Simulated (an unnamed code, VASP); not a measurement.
# Two plane-wave programs on SnO

```
CELL_PARAMETERS angstrom
-3.31561 0.00000 0.00000
0.00000 -5.70500 0.00000
0.00000 -0.47523 11.68249
ATOMIC_POSITIONS crystal
Sn 0.00000 0.69260 0.88369
Sn 0.00000 0.74813 0.21702
Sn 0.00000 0.72037 0.55036
Sn 0.50000 0.17406 0.71702
Sn 0.50000 0.22959 0.05036
Sn 0.50000 0.20183 0.38369
O 0.00000 0.03554 0.94958
O 0.00000 0.09108 0.28291
O 0.00000 0.06331 0.61624
O 0.50000 0.82014 0.78291
O 0.50000 0.87567 0.11624
O 0.50000 0.84791 0.44958
```

Alike in both runs: task single point; functional PBEsol; k mesh 8 × 5 × 3; occupations gaussian, width 0.05 eV; no spin polarisation.

|  | VASP | unnamed code |
| --- | --- | --- |
| version | VASP 6.6.1 | unnamed code |
| potentials or method | VASP PAW PBE potentials, release 64 (Sn_d, O) | scalar-relativistic, plane waves, PAW |
| plane-wave cutoff (eV) | 520 | 420 |
| valence electrons in the cell | 120 | 120 |

VASP gave:

```
gap on the k mesh at the Fermi level (eV)                     : 0.95
least direct gap on the mesh (eV)                             : 1.48
pressure (GPa)                                                : -1.6
traceless stress, the component that is largest in VASP (GPa) : 1.95
rms of the force components (eV/Å)                            : 0.567
```

Question: Estimate the unnamed code's values.

Answer: gap on the k mesh at the Fermi level (eV): 0.96; least direct gap on the mesh (eV): 1.49; pressure (GPa): -1.8; traceless stress, the component that is largest in VASP (GPa): 1.94; rms of the force components (eV/Å): 0.576.

VASP's potentials were made for PBE, not for PBEsol. Atom by atom the forces differ by 0.034 eV/Å (rms over components).

How long it took:

|  | VASP | unnamed code |
| --- | --- | --- |
| wall time | not given | 50 s |
| run on | 1 core | 2 threads |
| processor | AMD EPYC 9R45 (Zen 5) | Intel Xeon at 2.5 GHz (Skylake/Cascade Lake) |
| launch command | `mpirun -np 1 vasp_std > vasp.out` | `dft run input.yaml --threads 2 --pin off --max-ram 5120MiB --backend cpu --events-out ev --progress --plain --runs-dir out` |

Each time is that of a single run on a host shared with other jobs, which can slow it. A time includes anything else that the run computed. The unnamed code was a development build.
